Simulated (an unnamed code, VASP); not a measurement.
La2O3: VASP beside the unnamed code

```
La O
1.0
     3.85476    0.00000    0.00000
    -1.92738    3.33832    0.00000
     0.00000    0.00000    6.00117
La O
2 3
Direct
  0.33333 0.66667 0.24616
  0.66667 0.33333 0.75384
  0.00000 0.00000 0.00000
  0.33333 0.66667 0.64611
  0.66667 0.33333 0.35389
```

Alike in both runs: task single point; functional r2SCAN; k mesh 6 × 6 × 4; no spin polarisation.

|  | VASP | unnamed code |
| --- | --- | --- |
| version | VASP 6.6.1 | unnamed code |
| potentials or method | VASP PAW PBE potentials, release 64 (La, O) | plane waves, PAW |
| plane-wave cutoff (eV) | 520 | 500 |
| occupations | gaussian, width 0.01 eV | fixed |
| valence electrons in the cell | 40 | 40 |

VASP gave:

```
gap on the k mesh at the Fermi level (eV)                     : 4.25
pressure (GPa)                                                : 9.3
traceless stress, the component that is largest in VASP (GPa) : -1.52
rms of the force components (eV/Å)                            : 0.182
```

Task: Estimate the unnamed code's values.

Result: gap on the k mesh at the Fermi level (eV): 4.24; pressure (GPa): 9.8; traceless stress, the component that is largest in VASP (GPa): -1.62; rms of the force components (eV/Å): 0.193.

VASP's potentials were made for PBE, not for r2SCAN. Atom by atom the forces differ by 0.011 eV/Å (rms over components).

Spin-orbit coupling is off throughout.

Time and hardware:

- unnamed code: 4.3 s of wall time on 2 threads of an Arm Neoverse V2, started by `dft run input.yaml --threads 2 --pin off --max-ram 3686MiB --backend cpu --events-out ev --progress --plain --runs-dir out`.

Each run was timed once on a shared host, so it is rough. A run may also have computed things that aren't shown. The unnamed code was a development build.
